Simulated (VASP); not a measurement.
# MoWN2 (P1) in VASP: single point with PBE

Aim: the single point of MoWN2 with PBE.

Everything below comes from runs of VASP 6.6.1. Logs are shortened: lines on timing, memory, paths and dates and some standing lists are left out, and cuts for length are marked.

### 1 The cell of the first run

The typed cell holds 4 atoms: a = 3.201 Å, b = 3.303 Å, c = 5.513 Å, α = 84.90°, β = 91.99°, γ = 121.06°.

### 2 Single point, PBE

INCAR reads:

```
PREC = Accurate ; ENCUT = 600
EDIFF = 1E-6 ; ISMEAR = -1
SIGMA = 0.15 ; LREAL = F
LASPH = T ; NELM = 120
ALGO = Normal ; ISIF = 2
LWAVE = F ; LCHARG = T
GGA = PE ; LELF = T
LVHAR = T ; NBANDS = 27
GGA_COMPAT = F
```

KPOINTS reads:

```
regular mesh
0
Gamma
  3 3 1
```

POSCAR reads:

```
MoWN2
1.0
    3.1996940000     -0.0579640000     -0.0557590000
   -1.6500460000      2.8569670000      0.1485050000
   -0.0910540000      0.2274540000      5.5075060000
W Mo N
1 1 2
Direct
    0.8356750000      1.1169290000      0.2102300000
    1.1612580000      0.7639340000      0.6906760000
    0.7889190000      1.0759300000      0.5155200000
    1.1570180000      0.7801770000      1.0608620000
```

Potentials or basis: VASP PAW PBE potentials, release 64 (W_sv, Mo_sv, N).

On the command line:

```sh
$ cat potpaw_PBE.64/W_sv/POTCAR potpaw_PBE.64/Mo_sv/POTCAR potpaw_PBE.64/N/POTCAR > POTCAR
$ mpirun -np 1 vasp_std > vasp.out
```

OUTCAR:

```text
PREC = Accurate
   ENCUT = 600
   EDIFF = 1E-6
   ISMEAR = -1
   LREAL = F
   LASPH = T
   NELM = 120
   ISIF = 2
   GGA = PE

 ion  position               nearest neighbor table
   1  0.836  0.117  0.210-   3 1.68   4 1.99   4 2.04   4 2.09   2 3.16   2 3.21   2 3.27   2 3.34
                             2 3.43
   2  0.161  0.764  0.691-   3 1.96   4 2.05   3 2.10   3 2.24   1 3.16   1 3.21   1 3.27   1 3.34
                             1 3.43
   3  0.789  0.076  0.516-   1 1.68   2 1.96   2 2.10   2 2.24
   4  0.157  0.780  0.061-   1 1.99   1 2.04   2 2.05   1 2.09

  LATTYP: Found a triclinic cell.
 ALAT       =     3.2007047013
 B/A-ratio  =     2.3792410185
 C/A-ratio  =     0.9999959956
 COS(alpha) =     0.0141087085
 COS(beta)  =     0.4676656556
 COS(gamma) =     0.6189510782

  Lattice vectors:

 A1 = (  -3.1996940000,   0.0579640000,   0.0557590000)
 A2 = (  -4.7586860000,   2.6874770000,  -5.3032420000)
 A3 = (  -1.5496480000,  -2.7990030000,  -0.0927460000)

Analysis of symmetry for initial positions (statically):
=====================================================================
 Subroutine PRICEL returns:
 Original cell was already a primitive cell.

 Routine SETGRP: Setting up the symmetry group for a
 triclinic supercell.

 Subroutine GETGRP returns: Found  1 space group operations
 (whereof  1 operations were pure point group operations)
 out of a pool of  2 trial point group operations.

The static configuration has the point symmetry C_1 .

Analysis of symmetry for dynamics (positions and initial velocities):
=====================================================================
 Subroutine PRICEL returns:
 Original cell was already a primitive cell.

 Routine SETGRP: Setting up the symmetry group for a
 triclinic supercell.

 Subroutine GETGRP returns: Found  1 space group operations
 (whereof  1 operations were pure point group operations)
 out of a pool of  2 trial point group operations.

The dynamic configuration has the point symmetry C_1 .

 Subroutine INISYM returns: Found  1 space group operations
 (whereof  1 operations are pure point group operations),
 and found     1 'primitive' translations

----------------------------------------------------------------------------------------

                                     Primitive cell

  volume of cell :      49.7188

  direct lattice vectors                    reciprocal lattice vectors
     3.199694000 -0.057964000 -0.055759000     0.315795753  0.182508767 -0.002316454
    -1.650046000  2.856967000  0.148505000     0.006165766  0.354337956 -0.014531835
    -0.091054000  0.227454000  5.507506000     0.003030920 -0.007706656  0.181938774

  length of vectors
     3.200704701  3.302569602  5.512952793     0.364748918  0.354689411  0.182127143

  position of ions in fractional coordinates (direct lattice)
     0.835675000  0.116929000  0.210230000
     0.161258000  0.763934000  0.690676000
     0.788919000  0.075930000  0.515520000
     0.157018000  0.780177000  0.060862000

  ion indices of the primitive-cell ions
   primitive index   ion index
                 1           1
                 2           2
                 3           3
                 4           4

----------------------------------------------------------------------------------------

 KPOINTS: regular mesh

Automatic generation of k-mesh.
 Grid dimensions read from file:
 generate k-points for:    3    3    1

 Generating k-lattice:

  Cartesian coordinates                     Fractional coordinates (reciprocal lattice)
     0.105265251  0.060836256 -0.000772151     0.333333333 -0.000000000 -0.000000000
     0.002055255  0.118112652 -0.004843945    -0.000000000  0.333333333  0.000000000
     0.003030920 -0.007706656  0.181938774     0.000000000  0.000000000  1.000000000

  Length of vectors
     0.121582973  0.118229804  0.182127143

  Shift w.r.t. Gamma in fractional coordinates (k-lattice)
     0.000000000  0.000000000  0.000000000

 Subroutine IBZKPT returns following result:
 ===========================================

 Found      5 irreducible k-points:

 Following reciprocal coordinates:
            Coordinates               Weight
  0.000000  0.000000  0.000000      1.000000
  0.333333 -0.000000  0.000000      2.000000
  0.000000  0.333333  0.000000      2.000000
  0.333333  0.333333 -0.000000      2.000000
 -0.333333  0.333333  0.000000      2.000000
   k-points           NKPTS =      5   k-points in BZ     NKDIM =      5   number of bands    NBANDS=     27
   number of dos      NEDOS =    301   number of ions     NIONS =      4
   total plane-waves  NPLWV =  37632
   dimension x,y,z NGX =    28 NGY =   28 NGZ =   48
   dimension x,y,z NGXF=    56 NGYF=   56 NGZF=   96
   ions per type =               1   1   2
   NGX,Y,Z   is equivalent  to a cutoff of  14.54, 14.09, 14.47 a.u.
   NGXF,Y,Z  is equivalent  to a cutoff of  29.09, 28.19, 28.95 a.u.
 SYSTEM =  unknown system
   PREC   = accura    normal or accurate (medium, high low for compatibility)
   ISTART =      0    job   : 0-new  1-cont  2-samecut
   ICHARG =      2    charge: 1-file 2-atom 10-const
   ISPIN  =      1    spin polarized calculation?
   LNONCOLLINEAR =      F non collinear calculations
   LSORBIT =      F    spin-orbit coupling
   LASPH  =      T    aspherical Exc in radial PAW
   ENCUT  =  600.0 eV  44.10 Ry    6.64 a.u.   6.39  6.60 11.01*2*pi/ulx,y,z
   NELM   =    120;   NELMIN=  2; NELMDL= -5     # of ELM steps
   EDIFF  = 0.1E-05   stopping-criterion for ELM
   LREAL  =      F    real-space projection
   EDIFFG = 0.1E-04   stopping-criterion for IOM
   NSW    =      0    number of steps for IOM
   IBRION =     -1    ionic relax: 0-MD 1-quasi-New 2-CG
   NFREE  =      0    steps in history (QN), initial steepest desc. (CG)
   ISIF   =      2    stress and relaxation
   ISYM   =      2    0-nonsym 1-usesym 2-fastsym
   POTIM  = 0.5000    time-step for ionic-motion
   TEBEG  =    0.0;   TEEND  =   0.0 temperature during run
   PSTRESS=    0.0 pullay stress
   NELECT =      38.0000    total number of electrons
   NUPDOWN=      -1.0000    fix difference up-down
   EMIN   =  10.00;   EMAX   =-10.00  energy-range for DOS
   EFERMI =   0.00;   METHOD = LEGACY
   ISMEAR =    -1;   SIGMA  =   0.15  broadening in eV -4-tet -1-fermi 0-gaus
   EFERMI_NEDOS =   21; number of points for ismear=-14 and -15
   IALGO  =     38    algorithm
   IMIX   =      4    mixing-type and parameters
     AMIX     =   0.40;   BMIX     =  1.00
     AMIX_MAG =   1.60;   BMIX_MAG =  1.00
  volume/ion in A,a.u.               =      12.43        83.88
  Fermi-wavevector in a.u.,A,eV,Ry     =   1.496796  2.828534 30.482452  2.240397
  Thomas-Fermi vector in A             =   2.608766
   LORBIT       =      0    0 simple, 1 ext, 2 COOP (PROOUT), +10 PAW based schemes
   GGA     = PE    functional components
   LHFCALC =     F    Hartree Fock is set to
   AEXX    =    0.0000 exact exchange contribution
   IVDW    =     0    specifies the selected vdW correction
   LEPSILON=     F    determine dielectric tensor
   LRPA    =     F    only Hartree local field effects (RPA)
 non-spin polarized calculation
  energy-cutoff  :      600.00
  volume of cell :       49.72
 maximum number of plane-waves:      1677
 NGX is ok and might be reduce to    28
   NGX = 13   NGY = 13   NGZ = 21

 number of electron      38.0000001 magnetization

 Free energy of the ion-electron system (eV)
  ---------------------------------------------------
  ext. energy  EPLUGINS =         0.00000000
  ---------------------------------------------------
  free energy    TOTEN  =       -40.59661713 eV

  energy without entropy =      -40.39819197  energy(sigma->0) =      -40.49740455

 E-fermi :   9.7592     XC(G=0): -12.4333

 val. band max:        9.7561901639   @ k =   0.0000   0.3333   0.0000
 cond. band min:      10.1912297313   @ k =   0.0000   0.0000   0.0000
 fundamental gap:      0.4350395675
 Fermi energy:         9.7592443808

 k-point     1 :       0.0000    0.0000    0.0000
  band No.  band energies     occupation
      1     -65.2662      2.00000
      2     -51.8285      2.00000
      3     -30.1275      2.00000
      4     -29.3880      2.00000
      5     -29.3387      2.00000
      6     -26.0960      2.00000
[... 19 lines left out ...]
     26      15.5715      0.00000
     27      15.9232      0.00000

 k-point     2 :       0.3333   -0.0000    0.0000
  band No.  band energies     occupation
      1     -65.2541      2.00000
      2     -51.8017      2.00000
      3     -30.0888      2.00000
      4     -29.6035      2.00000
      5     -29.4365      2.00000
      6     -26.0990      2.00000
[... 19 lines left out ...]
     26      15.3566      0.00000
     27      15.6685      0.00000

 k-point     3 :       0.0000    0.3333    0.0000
  band No.  band energies     occupation
      1     -65.2561      2.00000
      2     -51.8072      2.00000
      3     -30.0901      2.00000
      4     -29.6254      2.00000
      5     -29.3865      2.00000
      6     -26.0762      2.00000
[... 19 lines left out ...]
     26      15.3680      0.00000
     27      15.7485      0.00000

 k-point     4 :       0.3333    0.3333   -0.0000
  band No.  band energies     occupation
      1     -65.2502      2.00000
      2     -51.7933      2.00000
      3     -30.0715      2.00000
      4     -29.6196      2.00000
      5     -29.5431      2.00000
      6     -26.0892      2.00000
[... 19 lines left out ...]
     26      14.3984      0.00000
     27      18.0280      0.00000

 k-point     5 :      -0.3333    0.3333    0.0000
  band No.  band energies     occupation
      1     -65.2563      2.00000
      2     -51.8063      2.00000
      3     -30.0921      2.00000
      4     -29.5762      2.00000
      5     -29.4246      2.00000
      6     -26.0824      2.00000
[... 19 lines left out ...]
     26      15.1705      0.00000
     27      15.8205      0.00000

------------------------ aborting loop because EDIFF is reached ----------------------------------------

  FORCE on cell =-STRESS in cart. coord.  units (eV):
  Direction    XX          YY          ZZ          XY          YZ          ZX
  --------------------------------------------------------------------------------------
  -------------------------------------------------------------------------------------
  Total        0.1833262     -1.6413835     13.3075268      1.5820127     -2.8287648     -1.6884451
  in kB        5.9076474    -52.8932235    428.8321337     50.9800134    -91.1563253    -54.4097749
  external PRESSURE =     127.2821859 kB  Pullay stress =       0.0000000 kB

 VOLUME and BASIS-vectors are now :
 -----------------------------------------------------------------------------
  energy-cutoff  :      600.00
  volume of cell :       49.72
      direct lattice vectors                 reciprocal lattice vectors
     3.199694000 -0.057964000 -0.055759000     0.315795753  0.182508767 -0.002316454
    -1.650046000  2.856967000  0.148505000     0.006165766  0.354337956 -0.014531835
    -0.091054000  0.227454000  5.507506000     0.003030920 -0.007706656  0.181938774

 POSITION                                       TOTAL-FORCE (eV/Angst)
 -----------------------------------------------------------------------------------
      2.46182      0.33344      1.12861        -0.003754     -1.349030    -10.459813
     -0.80744      2.33028      3.90836        -1.475958     -0.892579     -1.139877
      2.35207      0.28846      2.80652         1.081608      1.430572     11.720863
     -0.79046      2.23368      0.44230         0.398105      0.811037     -0.121173
 -----------------------------------------------------------------------------------
    total drift:                               -0.000061      0.000110      0.000553

  FREE ENERGIE OF THE ION-ELECTRON SYSTEM (eV)
  ---------------------------------------------------
  free  energy   TOTEN  =       -40.5966171314 eV

  energy  without entropy=      -40.3981919727  energy(sigma->0) =      -40.49740455
```

It took 8.6 s on 1 thread of Intel Xeon 6975P-C (Granite Rapids), shared host; peak memory 0.18 GiB.

Results:

```yaml
Free_energy: -40.5966 eV
Pressure: 12.7 GPa
Largest_force: 11.857 eV/Å
Band_gap_on_the_k_mesh: zero (band 19 reaches 9.76 eV, above the bottom of band 20 at 9.48 eV)
```

Forces on the atoms (eV/Å):
```
W    -0.004  -1.349 -10.460
Mo   -1.476  -0.893  -1.140
N     1.082   1.431  11.721
N     0.398   0.811  -0.121
```

Stress tensor (GPa, compression positive):
```
 0.59  5.10 -5.44
 5.10 -5.29 -9.12
-5.44 -9.12 42.88
```

Caveat: the k points lie up to 1.14 Å⁻¹ apart; spin-orbit coupling is left out, which moves the levels of the heavy elements; forces of over 1 eV/Å act on the atoms, so gaps and moduli don't describe the material at rest.
